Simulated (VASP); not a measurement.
A run of VASP 6.6.1:

The input POSCAR:

```
BeAu
1.0
    4.6227990000      0.0000000000      0.0000000000
    0.0000000000      4.6227990000      0.0000000000
    0.0000000000      0.0000000000      4.6227990000
Au Be
4 4
Direct
    0.1500000000      0.1500000000      0.1500000000
    0.3500000000      0.8500000000      0.6500000000
    0.6500000000      0.3500000000      0.8500000000
    0.8500000000      0.6500000000      0.3500000000
    0.8440000000      0.8440000000      0.8440000000
    0.6560000000      0.1560000000      0.3440000000
    0.3440000000      0.6560000000      0.1560000000
    0.1560000000      0.3440000000      0.6560000000
```

File INCAR.step1:

```
SYSTEM = BeAu
ALGO = Normal
EDIFF = 1E-5
ENCUT = 660
GGA = PE
GGA_COMPAT = .FALSE.
ISMEAR = 0
LASPH = .TRUE.
LCHARG = .FALSE.
LREAL = .FALSE.
LWAVE = .TRUE.
NBANDS = 36
NELM = 120
PREC = Accurate
SIGMA = 0.2125
```

File INCAR.step2:

```
SYSTEM = BeAu
ALGO = Normal
EDIFF = 1E-6
ENCUT = 660
GGA_COMPAT = .FALSE.
ISIF = 2
ISMEAR = 0
ISTART = 1
LASPH = .TRUE.
LCHARG = .FALSE.
LMIXTAU = .TRUE.
LREAL = .FALSE.
LWAVE = .FALSE.
METAGGA = R2SCAN
NBANDS = 36
NELM = 120
PREC = Accurate
SIGMA = 0.2125
```

File KPOINTS:

```
k-points
0
G
  7 7 7
  0 0 0
```

Potentials or basis: VASP PAW PBE potentials, release 64 (Au, Be).

The run is started by

```sh
$ cat potpaw_PBE.64/Au/POTCAR potpaw_PBE.64/Be/POTCAR > POTCAR
$ cp INCAR.step1 INCAR
$ mpirun -np 1 vasp_std > vasp.out
$ cp INCAR.step2 INCAR
$ mpirun -np 1 vasp_std > vasp.out
```

Hardware: 1 thread of Intel(R) Xeon(R) Processor (Emerald Rapids), with other jobs on the host.

Problem. How long does it take, and how much memory?

Solution. It took 5.6 min on 1 thread of Intel(R) Xeon(R) Processor (Emerald Rapids), with other jobs on the host, peak memory 0.31 GiB. Counts: k points 24.
